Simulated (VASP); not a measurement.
# ZnRe (P-6m2) in VASP: a series of runs, part 2 of 2

VASP 6.6.1.

## (3) Single point, PBEsol, collinear spin

Input file INCAR:

```
ALGO = Normal ; EDIFF = 1E-6
ENCUT = 560 ; GGA = PS
GGA_COMPAT = F ; ISIF = 2
ISMEAR = -1 ; ISPIN = 2
LASPH = T ; LCHARG = F
LMAXMIX = 4 ; LORBIT = 11
LREAL = F ; LWAVE = F
MAGMOM = 0 0.15 ; NBANDS = 24
NELM = 200 ; NUPDOWN = 0.15
PREC = Accurate ; SIGMA = 0.08
```

Input file KPOINTS:

```
k-points
0
Gamma
  16 16 9
```

Input file POSCAR:

```
ZnRe
1.0
    2.7482183437      0.0000000000      0.0000000000
   -1.3741091718      2.3800269008      0.0000000000
    0.0000000000      0.0000000000      4.4940660000
Zn Re
1 1
Direct
    0.0000000000      0.0000000000      0.0000000000
    0.3333333333      0.6666666667      0.5000000000
```

Potentials or basis: VASP PAW PBE potentials, release 64 (Zn, Re_sv_GW).

Started as:

```console
$ cat potpaw_PBE.64/Zn/POTCAR potpaw_PBE.64/Re_sv_GW/POTCAR > POTCAR
$ mpirun -np 1 vasp_std > vasp.out
```

Wall time 4 min (1 thread of AMD EPYC 7R43 (Zen 3), shared host); peak memory 0.29 GiB.

Results (log left out):

- Free energy: -16.1092 eV
- Pressure: -9.7 GPa
- Net moment: 0.15 μB per cell
- Site moments: Zn +0.01; Re +0.22 μB

Stress tensor (GPa, compression positive):
```
-9.83  0.00  0.00
 0.00 -9.83  0.00
 0.00  0.00 -9.51
```

Caveat: the cell stands under tension; the PAW data sets were made with another functional, which shifts forces and pressure a little; the total moment is fixed, so each spin has its own Fermi level and the state may be an excited one.

## (4) Single point, PBEsol, collinear spin

Input file INCAR:

```
SYSTEM = ZnRe
PREC = Accurate ; ENCUT = 560
EDIFF = 1E-6 ; ISMEAR = -1
SIGMA = 0.08 ; LREAL = .False.
LASPH = .True. ; NELM = 200
ALGO = Normal ; ISIF = 2
LWAVE = .False. ; LCHARG = .False.
ISPIN = 2 ; MAGMOM = 0 1.5
LORBIT = 11 ; LMAXMIX = 4
GGA = PS ; NBANDS = 24
GGA_COMPAT = .False.
```

Input file KPOINTS:

```
Automatic mesh
0
Gamma
  16 16 9
  0 0 0
```

POSCAR is that of step 3.

Potentials or basis: VASP PAW PBE potentials, release 64 (Zn, Re_sv_GW).

Started as:

```console
$ cat potpaw_PBE.64/Zn/POTCAR potpaw_PBE.64/Re_sv_GW/POTCAR > POTCAR
$ mpirun -np 1 vasp_std > vasp.out
```

OUTCAR:

```text
SYSTEM = ZnRe
   PREC = Accurate
   ENCUT = 560
   EDIFF = 1E-6
   ISMEAR = -1
   LREAL = .False.
   LASPH = .True.
   NELM = 200
   ISIF = 2
   ISPIN = 2
   LORBIT = 11
   GGA = PS

 ion  position               nearest neighbor table
   1  0.000  0.000  0.000-   2 2.75   2 2.75   2 2.75   2 2.75   2 2.75   2 2.75
   2  0.333  0.667  0.500-   1 2.75   1 2.75   1 2.75   1 2.75   1 2.75   1 2.75

  LATTYP: Found a hexagonal cell.
[... 1518 lines left out ...]
  external PRESSURE =     -97.0567701 kB  Pullay stress =       0.0000000 kB

 VOLUME and BASIS-vectors are now :
 -----------------------------------------------------------------------------
  energy-cutoff  :      560.00
  volume of cell :       29.39
      direct lattice vectors                 reciprocal lattice vectors
     2.748218344  0.000000000  0.000000000     0.363872107  0.210081659  0.000000000
    -1.374109172  2.380026901  0.000000000     0.000000000  0.420163318  0.000000000
     0.000000000  0.000000000  4.494066000     0.000000000  0.000000000  0.222515646

 POSITION                                       TOTAL-FORCE (eV/Angst)
 -----------------------------------------------------------------------------------
      0.00000      0.00000      0.00000        -0.000000     -0.000000      0.000000
     -0.00000      1.58668      2.24703         0.000000      0.000000      0.000000
 -----------------------------------------------------------------------------------
    total drift:                                0.000001     -0.000000     -0.000000

  FREE ENERGIE OF THE ION-ELECTRON SYSTEM (eV)
  ---------------------------------------------------
  free  energy   TOTEN  =       -16.1153061352 eV

  energy  without entropy=      -16.0894347251  energy(sigma->0) =      -16.10237043

 total charge

# of ion       s       p       d       f       tot
--------------------------------------------------
    1        0.601   0.549   9.743   0.000  10.893
    2        8.877   6.048   4.031   0.039  18.996
--------------------------------------------------
tot          9.478   6.597  13.774   0.039  29.888

 magnetization (x)

# of ion       s       p       d       f       tot
--------------------------------------------------
    1        0.000   0.000  -0.000   0.000   0.000
    2        0.000  -0.000  -0.000  -0.000   0.000
--------------------------------------------------
tot          0.000   0.000  -0.000  -0.000   0.000
```

stdout:

```text
POSCAR found type information on POSCAR ZnRe
 POSCAR found :  2 types and       2 ions
 scaLAPACK will be used
 -----------------------------------------------------------------------------
|                                                                             |
|                                                                             |
|     You enforced a specific xc type in the INCAR file but a different       |
|     I HOPE YOU KNOW WHAT YOU ARE DOING!                                     |
|                                                                             |
 -----------------------------------------------------------------------------

 LDA part: xc-table for (Slater+PW92), standard interpolation
 POSCAR, INCAR and KPOINTS ok, starting setup
 FFT: planning ... GRIDC
 FFT: planning ... GRID_SOFT
 FFT: planning ... GRID
 WAVECAR not read
 entering main loop
```

Run time: 2 min. Hardware: 1 thread of Intel Xeon Platinum 8488C (Sapphire Rapids), shared host; peak memory 0.32 GiB.

Results:

| Quantity | Value |
| --- | --- |
| Free energy | -16.1153 eV |
| Pressure | -9.7 GPa |
| Net moment | 0.00 μB per cell |

Stress tensor (GPa, compression positive):
```
-9.84  0.00  0.00
 0.00 -9.84  0.00
 0.00  0.00 -9.44
```

Caveat: the cell stands under tension; the PAW data sets were made with another functional, which shifts forces and pressure a little.

## (5) Overview

```tsv
fixed moment (μB)	pressure (GPa)	moment (μB)
0.05	-9.7	0.05
0.15	-9.7	0.15
-	-9.7	0.00
```

Alike in all rows: task single point; level PBEsol; potentials or basis VASP PAW PBE potentials, release 64 (Zn, Re_sv_GW); spin collinear; cell as given; k mesh 16 × 16 × 9; cutoff (eV) 560; smearing fermi-dirac 0.08 eV.

Caveats: the cell stands under tension; the PAW data sets were made with another functional, which shifts forces and pressure a little; the total moment is fixed, so each spin has its own Fermi level and the state may be an excited one (at least some runs).

Total energies depend on the potentials used, so only differences within one code and one set of settings carry meaning.
